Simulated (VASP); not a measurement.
# NaI (Fm-3m) in VASP: further runs

NaI is run at these levels: PBE; tasks: single point.

Everything below comes from runs of VASP 6.6.1. Logs are shortened: lines on timing, memory, paths and dates and some standing lists are left out, and cuts for length are marked.

### Step 1. The cell of the first run

Symmetry: Fm-3m, No. 225, cubic system. Conventional cell: a = 6.473 Å, b = 6.473 Å, c = 6.473 Å, α = 90.00°, β = 90.00°, γ = 90.00°. Na (site symmetry m-3m) has 6 I at 3.24 Å within 4.3 Å. I (site symmetry m-3m) has 6 Na at 3.24 Å within 4.3 Å.

### Step 2. Single point, PBE

INCAR reads:

```
SYSTEM = NaI
PREC = Accurate
ENCUT = 500
EDIFF = 1E-6
ISMEAR = 0
SIGMA = 0.1
LREAL = Auto
LASPH = .TRUE.
NELM = 120
ALGO = Normal
ISIF = 2
LWAVE = .FALSE.
LCHARG = .FALSE.
GGA = PE
NBANDS = 70
ISYM = -1
GGA_COMPAT = .FALSE.
```

KPOINTS reads:

```
explicit points
4
Reciprocal
  0.25000000   0.25000000   0.25000000 2
  0.25000000   0.25000000   0.75000000 2
  0.25000000   0.75000000   0.25000000 2
  0.25000000   0.75000000   0.75000000 2
```

POSCAR reads:

```
NaI
1.0
   -6.4728000000     -6.4728000000      0.0000000000
    0.0000000000     -6.4728000000      6.4728000000
   -6.4728000000      0.0000000000      6.4728000000
Na I
8 8
Direct
    0.5000000000      0.0000000000      0.0000000000
    0.0000000000      0.0000000000      0.0000000000
    0.5000000000      0.5000000000      0.0000000000
    0.0000000000      0.5000000000      0.0000000000
    0.5000000000      0.0000000000      0.5000000000
    0.0000000000      0.0000000000      0.5000000000
    0.5000000000      0.5000000000      0.5000000000
    0.0000000000      0.5000000000      0.5000000000
    0.7500000000      0.2500000000      0.2500000000
    0.2500000000      0.2500000000      0.2500000000
    0.7500000000      0.7500000000      0.2500000000
    0.2500000000      0.7500000000      0.2500000000
    0.7500000000      0.2500000000      0.7500000000
    0.2500000000      0.2500000000      0.7500000000
    0.7500000000      0.7500000000      0.7500000000
    0.2500000000      0.7500000000      0.7500000000
```

Potentials or basis: VASP PAW PBE potentials, release 64 (Na_pv, I).

Started as:

```
$ cat potpaw_PBE.64/Na_pv/POTCAR potpaw_PBE.64/I/POTCAR > POTCAR
$ mpirun -np 1 vasp_std > vasp.out
```

OUTCAR:

```text
SYSTEM = NaI
   PREC = Accurate
   ENCUT = 500
   EDIFF = 1E-6
   ISMEAR = 0
   LREAL = Auto
   LASPH = .TRUE.
   NELM = 120
   ISIF = 2
   GGA = PE
   ISYM = -1

 ion  position               nearest neighbor table
   1  0.500  0.000  0.000-
   2  0.000  0.000  0.000-
   3  0.500  0.500  0.000-
   4  0.000  0.500  0.000-
   5  0.500  0.000  0.500-
   6  0.000  0.000  0.500-
[... 8 lines left out ...]
  15  0.750  0.750  0.750-
  16  0.250  0.750  0.750-

IMPORTANT INFORMATION: All symmetrisations will be switched off!
NOSYMM: (Re-)initialisation of all symmetry stuff for point group C_1.

----------------------------------------------------------------------------------------

                                     Primitive cell

  volume of cell :     542.3836

  direct lattice vectors                    reciprocal lattice vectors
    -6.472800000 -6.472800000  0.000000000    -0.077246323 -0.077246323 -0.077246323
     0.000000000 -6.472800000  6.472800000     0.077246323 -0.077246323  0.077246323
    -6.472800000  0.000000000  6.472800000    -0.077246323  0.077246323  0.077246323

  length of vectors
     9.153921547  9.153921547  9.153921547     0.133794556  0.133794556  0.133794556

  position of ions in fractional coordinates (direct lattice)
     0.500000000  0.000000000  0.000000000
     0.000000000  0.000000000  0.000000000
     0.500000000  0.500000000  0.000000000
     0.000000000  0.500000000  0.000000000
     0.500000000  0.000000000  0.500000000
     0.000000000  0.000000000  0.500000000
[... 8 lines left out ...]
     0.750000000  0.750000000  0.750000000
     0.250000000  0.750000000  0.750000000

  ion indices of the primitive-cell ions
   primitive index   ion index
                 1           1
                 2           2
                 3           3
                 4           4
                 5           5
                 6           6
[... 8 lines left out ...]
                15          15
                16          16

----------------------------------------------------------------------------------------

 KPOINTS: explicit points

Read explicit list of k-points.

 Found      4 k-points:

 Following reciprocal coordinates:
            Coordinates               Weight
  0.250000  0.250000  0.250000      0.250000
  0.250000  0.250000  0.750000      0.250000
  0.250000  0.750000  0.250000      0.250000
  0.250000  0.750000  0.750000      0.250000
   k-points           NKPTS =      4   k-points in BZ     NKDIM =      4   number of bands    NBANDS=     70
   number of dos      NEDOS =    301   number of ions     NIONS =     16
   total plane-waves  NPLWV = 343000
   dimension x,y,z NGX =    70 NGY =   70 NGZ =   70
   dimension x,y,z NGXF=   140 NGYF=  140 NGZF=  140
   ions per type =               8   8
   NGX,Y,Z   is equivalent  to a cutoff of  12.71, 12.71, 12.71 a.u.
   NGXF,Y,Z  is equivalent  to a cutoff of  25.43, 25.43, 25.43 a.u.
 SYSTEM =  NaI
   PREC   = accura    normal or accurate (medium, high low for compatibility)
   ISTART =      0    job   : 0-new  1-cont  2-samecut
   ICHARG =      2    charge: 1-file 2-atom 10-const
   ISPIN  =      1    spin polarized calculation?
   LNONCOLLINEAR =      F non collinear calculations
   LSORBIT =      F    spin-orbit coupling
   LASPH  =      T    aspherical Exc in radial PAW
   ENCUT  =  500.0 eV  36.75 Ry    6.06 a.u.  16.69 16.69 16.69*2*pi/ulx,y,z
   NELM   =    120;   NELMIN=  2; NELMDL= -5     # of ELM steps
   EDIFF  = 0.1E-05   stopping-criterion for ELM
   LREAL  =      T    real-space projection
   EDIFFG = 0.1E-04   stopping-criterion for IOM
   NSW    =      0    number of steps for IOM
   IBRION =     -1    ionic relax: 0-MD 1-quasi-New 2-CG
   NFREE  =      0    steps in history (QN), initial steepest desc. (CG)
   ISIF   =      2    stress and relaxation
   ISYM   =     -1    0-nonsym 1-usesym 2-fastsym
   POTIM  = 0.5000    time-step for ionic-motion
   TEBEG  =    0.0;   TEEND  =   0.0 temperature during run
   PSTRESS=    0.0 pullay stress
   NELECT =     112.0000    total number of electrons
   NUPDOWN=      -1.0000    fix difference up-down
   EMIN   =  10.00;   EMAX   =-10.00  energy-range for DOS
   EFERMI =   0.00;   METHOD = LEGACY
   ISMEAR =     0;   SIGMA  =   0.10  broadening in eV -4-tet -1-fermi 0-gaus
   EFERMI_NEDOS =   21; number of points for ismear=-14 and -15
   IALGO  =     38    algorithm
   IMIX   =      4    mixing-type and parameters
     AMIX     =   0.40;   BMIX     =  1.00
     AMIX_MAG =   1.60;   BMIX_MAG =  1.00
  volume/ion in A,a.u.               =      33.90       228.76
  Fermi-wavevector in a.u.,A,eV,Ry     =   0.967636  1.828567 12.739397  0.936319
  Thomas-Fermi vector in A             =   2.097538
   LORBIT       =      0    0 simple, 1 ext, 2 COOP (PROOUT), +10 PAW based schemes
   GGA     = PE    functional components
   LHFCALC =     F    Hartree Fock is set to
   AEXX    =    0.0000 exact exchange contribution
   IVDW    =     0    specifies the selected vdW correction
   LEPSILON=     F    determine dielectric tensor
   LRPA    =     F    only Hartree local field effects (RPA)
 non-spin polarized calculation
 Gauss-broadening in eV      SIGMA  =   0.10
  energy-cutoff  :      500.00
  volume of cell :      542.38
 maximum number of plane-waves:     13776
 NGX is ok and might be reduce to    70

 number of electron     112.0000074 magnetization

 Free energy of the ion-electron system (eV)
  ---------------------------------------------------
  ext. energy  EPLUGINS =         0.00000000
  ---------------------------------------------------
  free energy    TOTEN  =       -43.08837755 eV

  energy without entropy =      -43.08837755  energy(sigma->0) =      -43.08837755

 E-fermi :   1.2249     XC(G=0):  -7.7047

 val. band max:        0.7622736504   @ k =   0.2500   0.2500   0.2500
 cond. band min:       4.9666829363   @ k =   0.2500   0.2500   0.2500
 fundamental gap:      4.2044092859
 Fermi energy:         1.2248705220

 k-point     1 :       0.2500    0.2500    0.2500
  band No.  band energies     occupation
      1     -21.6372      2.00000
      2     -21.6372      2.00000
      3     -21.6372      2.00000
      4     -21.6372      2.00000
      5     -21.6361      2.00000
      6     -21.6361      2.00000
[... 60 lines left out ...]
     67       6.7103      0.00000
     68       7.6576      0.00000

 k-point     2 :       0.2500    0.2500    0.7500
  band No.  band energies     occupation
      1     -21.6367      2.00000
      2     -21.6362      2.00000
      3     -21.6362      2.00000
      4     -21.6359      2.00000
      5     -21.6359      2.00000
      6     -21.6359      2.00000
[... 60 lines left out ...]
     67       7.3945      0.00000
     68       7.6171      0.00000

 k-point     3 :       0.2500    0.7500    0.2500
  band No.  band energies     occupation
      1     -21.6367      2.00000
      2     -21.6362      2.00000
      3     -21.6362      2.00000
      4     -21.6359      2.00000
      5     -21.6359      2.00000
      6     -21.6359      2.00000
[... 60 lines left out ...]
     67       7.3945      0.00000
     68       7.6171      0.00000

 k-point     4 :       0.2500    0.7500    0.7500
  band No.  band energies     occupation
      1     -21.6367      2.00000
      2     -21.6362      2.00000
      3     -21.6362      2.00000
      4     -21.6359      2.00000
      5     -21.6359      2.00000
      6     -21.6359      2.00000
[... 60 lines left out ...]
     67       7.3945      0.00000
     68       7.6171      0.00000
 [bands above 68 left out]

------------------------ aborting loop because EDIFF is reached ----------------------------------------

  FORCE on cell =-STRESS in cart. coord.  units (eV):
  Direction    XX          YY          ZZ          XY          YZ          ZX
  --------------------------------------------------------------------------------------
  -------------------------------------------------------------------------------------
  Total        1.6181442      1.6181028      1.6181672     -0.1187554      0.1187301      0.1187564
  in kB        4.7799267      4.7798044      4.7799946     -0.3507982      0.3507234      0.3508012
  external PRESSURE =       4.7799086 kB  Pullay stress =       0.0000000 kB

 VOLUME and BASIS-vectors are now :
 -----------------------------------------------------------------------------
  energy-cutoff  :      500.00
  volume of cell :      542.38
      direct lattice vectors                 reciprocal lattice vectors
    -6.472800000 -6.472800000  0.000000000    -0.077246323 -0.077246323 -0.077246323
     0.000000000 -6.472800000  6.472800000     0.077246323 -0.077246323  0.077246323
    -6.472800000  0.000000000  6.472800000    -0.077246323  0.077246323  0.077246323

 POSITION                                       TOTAL-FORCE (eV/Angst)
 -----------------------------------------------------------------------------------
     -3.23640     -3.23640      0.00000         0.000001      0.000000      0.000001
      0.00000      0.00000      0.00000        -0.000001     -0.000001     -0.000006
     -3.23640     -6.47280      3.23640         0.000000      0.000002      0.000002
      0.00000     -3.23640      3.23640         0.000002     -0.000004      0.000001
     -6.47280     -3.23640      3.23640        -0.000001     -0.000000      0.000001
     -3.23640      0.00000      3.23640        -0.000002      0.000000      0.000002
[... 8 lines left out ...]
     -9.70920     -9.70920      9.70920        -0.000003      0.000001      0.000003
     -6.47280     -6.47280      9.70920        -0.000004     -0.000000      0.000002
 -----------------------------------------------------------------------------------
    total drift:                               -0.000002     -0.000003     -0.000001

  FREE ENERGIE OF THE ION-ELECTRON SYSTEM (eV)
  ---------------------------------------------------
  free  energy   TOTEN  =       -43.0883775482 eV

  energy  without entropy=      -43.0883775482  energy(sigma->0) =      -43.08837755
```

Run time: 4.6 min. Hardware: 1 thread of Intel Xeon Platinum 8259CL at 2.50GHz (Skylake/Cascade Lake), shared host; peak memory 0.68 GiB.

What came out:

- Free energy: -43.0884 eV
- Pressure: 0.5 GPa
- Band gap on the k mesh: 4.20 eV

Levels at points of the mesh, in eV from the valence-band top:
| k point | band 54 | band 55 | band 56 | band 57 | band 58 | band 59 |
| --- | --- | --- | --- | --- | --- | --- |
| (0.25, 0.25, 0.25) | -0.20 | 0.00 | 0.00 | 4.20 | 4.87 | 4.87 |

Caveat: spin-orbit coupling is left out, which moves the levels of the heavy elements; a shifted mesh leaves out Γ, where band edges can lie.

### Step 3. Single point, PBE

INCAR reads:

```
SYSTEM = NaI
PREC = Accurate
ENCUT = 520
EDIFF = 1E-7
ISMEAR = 0
SIGMA = 0.1
LREAL = Auto
LASPH = .TRUE.
NELM = 80
ALGO = Normal
ISIF = 2
LWAVE = .FALSE.
LCHARG = .FALSE.
GGA = PE
NBANDS = 70
ISYM = 0
```

KPOINTS reads:

```
Automatic mesh
0
Gamma
  2 2 2
  0.5 0.5 0.5
```

POSCAR is that of step 2.

Potentials or basis: VASP PAW PBE potentials, release 64 (Na_pv, I).

Started as:

```
$ cat potpaw_PBE.64/Na_pv/POTCAR potpaw_PBE.64/I/POTCAR > POTCAR
$ mpirun -np 1 vasp_std > vasp.out
```

Run time: 37 min. Hardware: 1 thread of AMD EPYC 9755, shared host; peak memory 0.83 GiB.

It converged, with:

| Property | Result |
| --- | --- |
| Free energy | -43.0850 eV |
| Pressure | 0.4 GPa |
| Band gap on the k mesh | 4.20 eV |

Levels at points of the mesh, in eV from the valence-band top:
```csv
k point,band 52,band 53,band 54,band 55,band 56,band 57,band 58,band 59,band 60,band 61
"(0.25, 0.25, 0.25)",-0.31,-0.20,-0.20,0.00,0.00,4.20,4.87,4.87,4.87,5.16
```

Caveat: spin-orbit coupling is left out, which moves the levels of the heavy elements; a shifted mesh leaves out Γ, where band edges can lie.
